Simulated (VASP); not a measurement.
# SrAsBr5 (P4/mmm) in VASP: single point with r2SCAN+rVV10

Aim: the single point of SrAsBr5 with r2SCAN+rVV10.

All numbers are computed with VASP 6.6.1; they aren't measurements. Logs are shortened: lines on timing, memory, paths and dates and some standing lists are left out, and cuts for length are marked.

**1. The cell of the first run**

It takes space group P4/mmm (No. 123, tetragonal). Conventional cell: a = 4.785 Å, b = 4.785 Å, c = 8.213 Å, α = 90.00°, β = 90.00°, γ = 90.00°. Within 4.4 Å of Sr (site symmetry 4/mmm) lie 12 Br at 3.38 to 3.44 Å. Within 3.8 Å of As (site symmetry 4/mmm) lie 8 Br at 2.90 Å. Within 3.8 Å of Br (site symmetry 2mm) lie 2 As at 2.90 Å and 7 Br at 3.27 to 3.44 Å and 2 Sr at 3.44 Å. Br (site symmetry 4/mmm) has 4 Sr at 3.38 Å and 8 Br at 3.44 Å and 2 As at 4.11 Å within 4.4 Å.

**2. Single point, r2SCAN+rVV10**

POSCAR

```
SrAsBr5
1.0
    4.7852661440      0.0000000000      0.0000000000
    0.0000000000      4.7852661440      0.0000000000
    0.0000000000      0.0000000000      8.2130213584
Sr As Br
1 1 5
Direct
    0.5000000000      0.5000000000      0.0000000000
    0.0000000000      0.0000000000      0.5000000000
    0.0000000000      0.5000000000      0.3010152862
    0.0000000000      0.5000000000      0.6989847138
    0.5000000000      0.0000000000      0.3010152862
    0.5000000000      0.0000000000      0.6989847138
    0.0000000000      0.0000000000      0.0000000000
```

INCAR.step1

```
ALGO = Normal ; EDIFF = 1E-4
ENCUT = 520 ; GGA = PE
ISMEAR = -1 ; LASPH = T
LCHARG = F ; LREAL = F
LWAVE = T ; NBANDS = 34
NELM = 100 ; PREC = Accurate
SIGMA = 0.03
```

INCAR.step2

```
ALGO = Normal ; BPARAM = 11.95
CPARAM = 0.0093 ; EDIFF = 1E-6
ENCUT = 520 ; ISIF = 2
ISMEAR = -1 ; ISTART = 1
IVDW_NL = 2 ; LASPH = T
LCHARG = F ; LMIXTAU = T
LREAL = F ; LUSE_VDW = T
LWAVE = F ; METAGGA = R2SCAN
NBANDS = 34 ; NELM = 100
PREC = Accurate ; SIGMA = 0.03
```

KPOINTS

```
k-points
0
Gamma
  6 6 4
```

Potentials or basis: VASP PAW PBE potentials, release 64 (Sr_sv, As, Br).

Launch:

```console
> cat potpaw_PBE.64/Sr_sv/POTCAR potpaw_PBE.64/As/POTCAR potpaw_PBE.64/Br/POTCAR > POTCAR
> cp INCAR.step1 INCAR
> mpirun -np 1 vasp_std > vasp.out
> cp INCAR.step2 INCAR
> mpirun -np 1 vasp_std > vasp.out
```

OUTCAR:

```text
BPARAM = 11.95
   EDIFF = 1E-6
   ENCUT = 520
   ISIF = 2
   ISMEAR = -1
   ISTART = 1
   IVDW_NL = 2
   LASPH = T
   LREAL = F
   METAGGA = R2SCAN
   NELM = 100
   PREC = Accurate

 ion  position               nearest neighbor table
   1  0.500  0.500  0.000-   7 3.38   7 3.38   7 3.38   7 3.38   3 3.44   5 3.44   6 3.44   4 3.44
                             3 3.44   4 3.44   5 3.44   6 3.44
   2  0.000  0.000  0.500-
   3  0.000  0.500  0.301-   1 3.44   1 3.44
   4  0.000  0.500  0.699-   1 3.44   1 3.44
   5  0.500  0.000  0.301-   1 3.44   1 3.44
   6  0.500  0.000  0.699-   1 3.44   1 3.44
   7  0.000  0.000  0.000-   1 3.38   1 3.38   1 3.38   1 3.38

  LATTYP: Found a simple tetragonal cell.
 ALAT       =     4.7852661440
 C/A-ratio  =     1.7163144350

  Lattice vectors:

 A1 = (   4.7852661440,   0.0000000000,   0.0000000000)
 A2 = (   0.0000000000,   4.7852661440,   0.0000000000)
 A3 = (   0.0000000000,   0.0000000000,   8.2130213584)

Analysis of symmetry for initial positions (statically):
=====================================================================
 Subroutine PRICEL returns:
 Original cell was already a primitive cell.

 Routine SETGRP: Setting up the symmetry group for a
 simple tetragonal supercell.

 Subroutine GETGRP returns: Found 16 space group operations
 (whereof 16 operations were pure point group operations)
 out of a pool of 16 trial point group operations.

The static configuration has the point symmetry D_4h.

Analysis of symmetry for dynamics (positions and initial velocities):
=====================================================================
 Subroutine PRICEL returns:
 Original cell was already a primitive cell.

 Routine SETGRP: Setting up the symmetry group for a
 simple tetragonal supercell.

 Subroutine GETGRP returns: Found 16 space group operations
 (whereof 16 operations were pure point group operations)
 out of a pool of 16 trial point group operations.

The dynamic configuration has the point symmetry D_4h.

 Subroutine INISYM returns: Found 16 space group operations
 (whereof 16 operations are pure point group operations),
 and found     1 'primitive' translations

----------------------------------------------------------------------------------------

                                     Primitive cell

  volume of cell :     188.0681

  direct lattice vectors                    reciprocal lattice vectors
     4.785266144  0.000000000  0.000000000     0.208974793  0.000000000  0.000000000
     0.000000000  4.785266144  0.000000000     0.000000000  0.208974793  0.000000000
     0.000000000  0.000000000  8.213021358     0.000000000  0.000000000  0.121757872

  length of vectors
     4.785266144  4.785266144  8.213021358     0.208974793  0.208974793  0.121757872

  position of ions in fractional coordinates (direct lattice)
     0.500000000  0.500000000  0.000000000
     0.000000000  0.000000000  0.500000000
     0.000000000  0.500000000  0.301015286
     0.000000000  0.500000000  0.698984714
     0.500000000  0.000000000  0.301015286
     0.500000000  0.000000000  0.698984714
     0.000000000  0.000000000  0.000000000

  ion indices of the primitive-cell ions
   primitive index   ion index
                 1           1
                 2           2
                 3           3
                 4           4
                 5           5
                 6           6
                 7           7

----------------------------------------------------------------------------------------

 KPOINTS: k-points

Automatic generation of k-mesh.
 Grid dimensions read from file:
 generate k-points for:    6    6    4

 Generating k-lattice:

  Cartesian coordinates                     Fractional coordinates (reciprocal lattice)
     0.034829132  0.000000000  0.000000000     0.166666667  0.000000000  0.000000000
     0.000000000  0.034829132  0.000000000     0.000000000  0.166666667  0.000000000
     0.000000000  0.000000000  0.030439468     0.000000000  0.000000000  0.250000000

  Length of vectors
     0.034829132  0.034829132  0.030439468

  Shift w.r.t. Gamma in fractional coordinates (k-lattice)
     0.000000000  0.000000000  0.000000000

 Subroutine IBZKPT returns following result:
 ===========================================

 Found     30 irreducible k-points:

 Following reciprocal coordinates:
            Coordinates               Weight
  0.000000  0.000000  0.000000      1.000000
  0.166667  0.000000  0.000000      4.000000
  0.333333  0.000000  0.000000      4.000000
  0.500000  0.000000  0.000000      2.000000
  0.166667  0.166667  0.000000      4.000000
  0.333333  0.166667  0.000000      8.000000
[... 16 lines left out ...]
  0.333333  0.000000  0.500000      4.000000
  0.500000  0.000000  0.500000      2.000000
 [... further k-points ...]
   k-points           NKPTS =     30   k-points in BZ     NKDIM =     30   number of bands    NBANDS=     34
   number of dos      NEDOS =    301   number of ions     NIONS =      7
   total plane-waves  NPLWV =  82944
   dimension x,y,z NGX =    36 NGY =   36 NGZ =   64
   dimension x,y,z NGXF=    72 NGYF=   72 NGZF=  128
   ions per type =               1   1   5
   NGX,Y,Z   is equivalent  to a cutoff of  12.51, 12.51, 12.95 a.u.
   NGXF,Y,Z  is equivalent  to a cutoff of  25.01, 25.01, 25.91 a.u.
 SYSTEM =  unknown system
   PREC   = accura    normal or accurate (medium, high low for compatibility)
   ISTART =      1    job   : 0-new  1-cont  2-samecut
   ICHARG =      0    charge: 1-file 2-atom 10-const
   ISPIN  =      1    spin polarized calculation?
   LNONCOLLINEAR =      F non collinear calculations
   LSORBIT =      F    spin-orbit coupling
   LASPH  =      T    aspherical Exc in radial PAW
   ENCUT  =  520.0 eV  38.22 Ry    6.18 a.u.   8.90  8.90 15.27*2*pi/ulx,y,z
   NELM   =    100;   NELMIN=  2; NELMDL=  0     # of ELM steps
   EDIFF  = 0.1E-05   stopping-criterion for ELM
   LREAL  =      F    real-space projection
   EDIFFG = 0.1E-04   stopping-criterion for IOM
   NSW    =      0    number of steps for IOM
   IBRION =     -1    ionic relax: 0-MD 1-quasi-New 2-CG
   NFREE  =      0    steps in history (QN), initial steepest desc. (CG)
   ISIF   =      2    stress and relaxation
   ISYM   =      2    0-nonsym 1-usesym 2-fastsym
   POTIM  = 0.5000    time-step for ionic-motion
   TEBEG  =    0.0;   TEEND  =   0.0 temperature during run
   PSTRESS=    0.0 pullay stress
   NELECT =      50.0000    total number of electrons
   NUPDOWN=      -1.0000    fix difference up-down
   EMIN   =  10.00;   EMAX   =-10.00  energy-range for DOS
   EFERMI =   0.00;   METHOD = LEGACY
   ISMEAR =    -1;   SIGMA  =   0.03  broadening in eV -4-tet -1-fermi 0-gaus
   EFERMI_NEDOS =   21; number of points for ismear=-14 and -15
   IALGO  =     38    algorithm
   IMIX   =      4    mixing-type and parameters
     AMIX     =   0.40;   BMIX     =  1.00
     AMIX_MAG =   1.60;   BMIX_MAG =  1.00
  volume/ion in A,a.u.               =      26.87       181.31
  Fermi-wavevector in a.u.,A,eV,Ry     =   1.052672  1.989262 15.076868  1.108119
  Thomas-Fermi vector in A             =   2.187764
   LORBIT       =      0    0 simple, 1 ext, 2 COOP (PROOUT), +10 PAW based schemes
   METAGGA = R2SCAN    functional components
   LHFCALC =     F    Hartree Fock is set to
   AEXX    =    0.0000 exact exchange contribution
   IVDW_NL    =     2    kernel type
   BPARAM     =11.9500
   IVDW    =     0    specifies the selected vdW correction
   LEPSILON=     F    determine dielectric tensor
   LRPA    =     F    only Hartree local field effects (RPA)
 non-spin polarized calculation
  energy-cutoff  :      520.00
  volume of cell :      188.07
 maximum number of plane-waves:      5120
 NGX is ok and might be reduce to    36

 number of electron      49.9999986 magnetization

 Free energy of the ion-electron system (eV)
  ---------------------------------------------------
  ext. energy  EPLUGINS =         0.00000000
  ---------------------------------------------------
  free energy    TOTEN  =      -101.58350924 eV

  energy without entropy =     -101.58344261  energy(sigma->0) =     -101.58347593

 E-fermi :   2.2305     XC(G=0):  -9.6189

 val. band max:        2.0778776479   @ k =   0.5000   0.5000   0.0000
 cond. band min:       2.3594735700   @ k =   0.0000   0.0000   0.5000
 fundamental gap:      0.2815959220
 Fermi energy:         2.2304791449

 k-point     1 :       0.0000    0.0000    0.0000
  band No.  band energies     occupation
      1     -34.1658      2.00000
      2     -15.5314      2.00000
      3     -15.4943      2.00000
      4     -15.4943      2.00000
      5     -13.8185      2.00000
      6     -12.9495      2.00000
[... 26 lines left out ...]
     33       7.8761      0.00000
     34       7.8761      0.00000

 k-point     2 :       0.1667    0.0000    0.0000
  band No.  band energies     occupation
      1     -34.1655      2.00000
      2     -15.5251      2.00000
      3     -15.5182      2.00000
      4     -15.4928      2.00000
      5     -13.7135      2.00000
      6     -12.8883      2.00000
[... 26 lines left out ...]
     33       7.9410      0.00000
     34       8.0274      0.00000

 k-point     3 :       0.3333    0.0000    0.0000
  band No.  band energies     occupation
      1     -34.1650      2.00000
      2     -15.5637      2.00000
      3     -15.5125      2.00000
      4     -15.4897      2.00000
      5     -13.4318      2.00000
      6     -12.7163      2.00000
[... 26 lines left out ...]
     33       8.3874      0.00000
     34       8.4394      0.00000
[... 704 lines left out ...]
 k-point    23 :       0.3333    0.0000    0.5000
  band No.  band energies     occupation
      1     -34.1650      2.00000
      2     -15.5619      2.00000
      3     -15.5156      2.00000
      4     -15.4897      2.00000
      5     -13.3539      2.00000
      6     -12.8759      2.00000
[... 26 lines left out ...]
     33       8.4624      0.00000
     34       8.5037      0.00000

 k-point    24 :       0.5000    0.0000    0.5000
  band No.  band energies     occupation
      1     -34.1648      2.00000
      2     -15.5833      2.00000
      3     -15.5078      2.00000
      4     -15.4882      2.00000
      5     -13.1163      2.00000
      6     -12.8423      2.00000
[... 26 lines left out ...]
     33       9.2707      0.00000
     34       9.4046      0.00000

 [... further k-points ...]
[... 5 lines left out ...]
  --------------------------------------------------------------------------------------
  -------------------------------------------------------------------------------------
  Total        0.1562248      0.1562248      0.1524175      0.0000000     -0.0000000      0.0000000
  in kB        1.3308998      1.3308998      1.2984655      0.0000000     -0.0000000      0.0000000
  external PRESSURE =       1.3200884 kB  Pullay stress =       0.0000000 kB

 VOLUME and BASIS-vectors are now :
 -----------------------------------------------------------------------------
  energy-cutoff  :      520.00
  volume of cell :      188.07
      direct lattice vectors                 reciprocal lattice vectors
     4.785266144  0.000000000  0.000000000     0.208974793  0.000000000  0.000000000
     0.000000000  4.785266144  0.000000000     0.000000000  0.208974793  0.000000000
     0.000000000  0.000000000  8.213021358     0.000000000  0.000000000  0.121757872

 POSITION                                       TOTAL-FORCE (eV/Angst)
 -----------------------------------------------------------------------------------
      2.39263      2.39263      0.00000        -0.000000     -0.000000     -0.000000
      0.00000      0.00000      4.10651        -0.000000     -0.000000     -0.000000
      0.00000      2.39263      2.47224        -0.000000     -0.000000      0.013013
      0.00000      2.39263      5.74078        -0.000000      0.000000     -0.013013
      2.39263      0.00000      2.47224         0.000000      0.000000      0.013013
      2.39263      0.00000      5.74078        -0.000000     -0.000000     -0.013013
      0.00000      0.00000      0.00000        -0.000000     -0.000000     -0.000000
 -----------------------------------------------------------------------------------
    total drift:                                0.000000      0.000000      0.000000

  FREE ENERGIE OF THE ION-ELECTRON SYSTEM (eV)
  ---------------------------------------------------
  free  energy   TOTEN  =      -101.5835092422 eV

  energy  without entropy=     -101.5834426116  energy(sigma->0) =     -101.58347593
```

Run time: 6.5 min. Hardware: 1 thread of Intel Xeon Platinum 8488C (Sapphire Rapids), shared host; peak memory 0.71 GiB.

Results:

- Free energy: -101.5835 eV
- Pressure: 0.1 GPa
- Largest force: 0.013 eV/Å
- Band gap on the k mesh: 0.28 eV (least direct gap 0.85 eV)

Forces on the atoms (eV/Å):
```
Sr   0.000  0.000  0.000
As   0.000  0.000  0.000
Br   0.000  0.000  0.013
Br   0.000  0.000 -0.013
Br   0.000  0.000  0.013
Br   0.000  0.000 -0.013
Br   0.000  0.000  0.000
```

Caveat: semilocal functionals underestimate gaps, and a narrow one can read as zero; the PAW data sets were made with another functional, which shifts forces and pressure a little. A k mesh can miss the band edges.
